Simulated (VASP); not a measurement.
Wanted: the native input for a VASP 6.6.1 run.

| Property | Result |
| --- | --- |
| Task | single point |
| Functional | PBE |
| Potentials or basis | VASP PAW PBE potentials, release 64 (Si, Au) |
| Cutoff | 520 eV |
| k mesh | 2 × 2 × 2 |
| Occupations | fermi-dirac, width 0.02 eV |
| Spin | collinear spin |
| Starting moments | [0.0, 0.0, 0.0, 0.0, 0.0, 0.0, 0.0, 0.0, 0.0, 0.0, 0.0, 0.0, 0.0, 0.0, 0.0, 0.0, 1.0] μB |
| Dipole correction | no |
| Further INCAR settings | LREAL = Auto; ALGO = Normal; EDIFF = 1e-06; NBANDS = 56 |

The structure of Si16Au (a cell with a defect) lies in POSCAR:

```
Si16Au
1.0
    0.0000000000      5.4300000000      5.4300000000
    5.4300000000      0.0000000000      5.4300000000
    5.4300000000      5.4300000000      0.0000000000
Si Au
16 1
Direct
   -0.0182458626     -0.0174886418      0.0540074589
    0.1266897465      0.1274392171      0.1368004862
    0.0125480278      0.0131754496      0.5080585942
    0.1056264843      0.1064002279      0.6823748230
    0.0153919963      0.4986366859     -0.0118506701
    0.1266526005      0.6098517982      0.1368680013
    0.0124108197      0.4670672287      0.5081314716
    0.1582119786      0.6127873915      0.6168772802
    0.4978679753      0.0162529063     -0.0119667183
    0.6090983771      0.1274410493      0.1367939428
    0.4662457235      0.0131742335      0.5080537001
    0.6120630172      0.1590964678      0.6167959505
    0.4978463291      0.4986390376     -0.0118559862
    0.6427448000      0.6435920821      0.0709401134
    0.5188595773      0.5197301114      0.4425729091
    0.6121471224      0.6127927203      0.6168724599
    0.8122136870      0.8131939345      0.5624086832
```

One way to write it, as run:

INCAR

```
SYSTEM = Si16Au
PREC     = Accurate       ! precision mode
ENCUT    = 520            ! plane-wave cutoff, eV
EDIFF    = 1E-6           ! SCF threshold, eV
ISMEAR   = -1             ! smearing method
SIGMA    = 0.02           ! smearing width, eV
LREAL    = Auto         
LASPH    = .True.         ! aspherical terms in the spheres
NELM     = 150            ! most SCF steps
ALGO     = Normal         ! electronic algorithm
ISIF     = 2              ! what is computed and relaxed
LWAVE    = .False.        ! write WAVECAR
LCHARG   = .False.        ! write CHGCAR
ISPIN    = 2              ! spin polarisation
MAGMOM   = 0 0 0 0 0 0 0 0 0 0 0 0 0 0 0 0 1 ! initial moments
LORBIT   = 11             ! projections on sites
LMAXMIX  = 4              ! l up to which the mixer works
GGA      = PE             ! functional
NBANDS   = 56             ! bands
```

KPOINTS

```
Automatic mesh
0
Gamma
  2 2 2
  0 0 0
```

Potentials or basis: VASP PAW PBE potentials, release 64 (Si, Au).

Command:

```console
$ cat potpaw_PBE.64/Si/POTCAR potpaw_PBE.64/Au/POTCAR > POTCAR
$ mpirun -np 1 vasp_std > vasp.out
```

Results of the run:

* Pressure: 6.5 GPa
* Largest force: 0.092 eV/Å
* Net moment: 0.00 μB per cell
* Valence electrons inside the program's atomic spheres: Si 1.69, 1.70, 1.68, 1.71 (each value once); Au 10.05

Caveat: the k points lie up to 0.50 Å⁻¹ apart.

It used 580 s of CPU time on 1 thread of Intel(R) Xeon(R) Processor (Emerald Rapids), with other jobs on the host.
